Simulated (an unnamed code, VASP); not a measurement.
Two plane-wave programs on WSe2

The input INCAR:

```
ALGO = Normal
DIPOL = 0.5 0.5 0.288
EDIFF = 1E-6
ENCUT = 520
GGA = PE
IDIPOL = 3
ISIF = 2
ISMEAR = -1
LASPH = True
LCHARG = False
LDIPOL = True
LREAL = False
LWAVE = False
NBANDS = 20
NELM = 80
PREC = Accurate
SIGMA = 0.02
```

File KPOINTS:

```
k-points
0
Gamma
  12 12 1
```

POSCAR

```
WSe2
1.0
    3.2149895971      0.0000000000      0.0000000000
   -1.6074947985      2.7842626640      0.0000000000
    0.0000000000      0.0000000000     31.2377754424
W Se
1 2
Direct
    0.3333333333      0.6666666667      0.2881127056
    0.6666666667      0.3333333333      0.3424561107
    0.6666666667      0.3333333333      0.2337693005
```

Input for the unnamed code:

```yaml
crystal:
  lattice:
    - [3.2149895971, 0.0, 0.0]
    - [-1.6074947985, 2.784262664, 0.0]
    - [0.0, 0.0, 31.2377754424]
  atoms:
    - { symbol: W, position: [0.3333333333, 0.6666666667, 0.2881127056] }
    - { symbol: Se, position: [0.6666666667, 0.3333333333, 0.3424561107] }
    - { symbol: Se, position: [0.6666666667, 0.3333333333, 0.2337693005] }
  periodic: [true, true, false]
kpoints:
  mp_grid: { grid: [12, 12, 1] }
  band_path:
    path:
      - [0.0, 0.0, 0.0]
      - [0.5, 0.0, 0.0]
      - [0.3333333333, 0.3333333333, 0.0]
      - [0.174479, 0.174479, 0.0]
    npoints: 1
hamiltonian:
  xc: pbe
scf:
  occupations: { method: fermi_dirac, width: 0.02 }
  n_extra_bands: 4
output:
  forces: true
  stress: true
  eigenvalues: true
```

Change from the starting cell: hydrostatic strain -3.0%.

Alike in both runs: task single point; functional PBE; k mesh 12 × 12 × 1; occupations fermi-dirac, width 0.02 eV; no spin polarisation.

```csv
,VASP,unnamed code
version,VASP 6.6.1,unnamed code
potentials or method,"VASP PAW PBE potentials, release 64 (W_sv, Se)","plane waves, PAW"
plane-wave cutoff (eV),520,420
valence electrons in the cell,26,46
```

The unnamed code gave:

| Item | Value |
| --- | --- |
| gap on the k mesh at the Fermi level (eV) | 1.58 |
| rms of the force components (eV/Å) | 0.175 |

Task: What did VASP give for the same quantities?

Result: gap on the k mesh at the Fermi level (eV): 1.58; rms of the force components (eV/Å): 0.201.

Atom by atom the forces differ by 0.025 eV/Å (rms over components). VASP's potentials hold 26 valence electrons a cell and the unnamed code's 46, so a difference there can come from the potentials and not from the codes.

Neither program's run includes spin-orbit coupling.

Run times:

- unnamed code: 5.5 s of wall time on 2 threads of an AMD EPYC 7R13 (Zen 3), started by `dft run input.yaml --threads 2 --pin off --max-ram 18432MiB --backend cpu --events-out ev --progress --plain --runs-dir out`.

Each run was timed once on a shared host, so it is rough. A run may also have computed things that aren't shown. The unnamed code was a development build.
